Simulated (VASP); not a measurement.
The system is PtSe2.

```
CELL_PARAMETERS angstrom
3.71404 0.00000 0.00000
-1.85702 3.21646 0.00000
0.00000 0.00000 6.43632
ATOMIC_POSITIONS crystal
Pt 0.00000 0.00000 0.00000
Se 0.66667 0.33333 0.79903
Se 0.33333 0.66667 0.20097
```

This cell differs from its parent crystal: equal strain along all axes, cell held: -1.0 %.

- Program: VASP 6.6.1
- Task: relaxation of the atoms
- Functional: PBE
- Potentials or basis: VASP PAW PBE potentials, release 64 (Pt, Se)
- Cutoff: 520 eV
- k mesh: 12 × 12 × 4
- Occupations: gaussian, width 0.02 eV
- Spin: no spin polarisation

At the start: pressure 2.9 GPa; volume 25.63 Å³/atom.

Where does the relaxation end?

Over 3 steps the energy falls by 4.4 meV/atom at a fixed cell; space group P-3m1 (No. 164, to 0.1 Å) before and after.

The path:
```tsv
step	energy change (eV)	largest force (eV/Å)	pressure (GPa)
1	0.0000	0.3970	2.88
2	-0.0108	0.1680	1.81
3	-0.0132	0.0005	1.02
```

Final structure:
```
Pt Se
1.0
     3.71404    0.00000    0.00000
    -1.85702    3.21646    0.00000
     0.00000    0.00000    6.43632
Pt Se
1 2
Direct
  0.00000 0.00000 0.00000
  0.66667 0.33333 0.79380
  0.33333 0.66667 0.20620
```

Caveat: the cell differs from its parent crystal (equal strain along all axes, cell held: -1.0 %); this functional lacks dispersion, which binds layers or chains, so the pressure and a relaxed spacing across them are unreliable.

Cost: the PBE relaxation behind this (3 atoms in its input) took 70 s (wall time) on one MPI rank of Intel Xeon 6975P-C (Granite Rapids). Launch command: `mpirun -np 1 vasp_std > vasp.out`. The host was shared with other jobs.
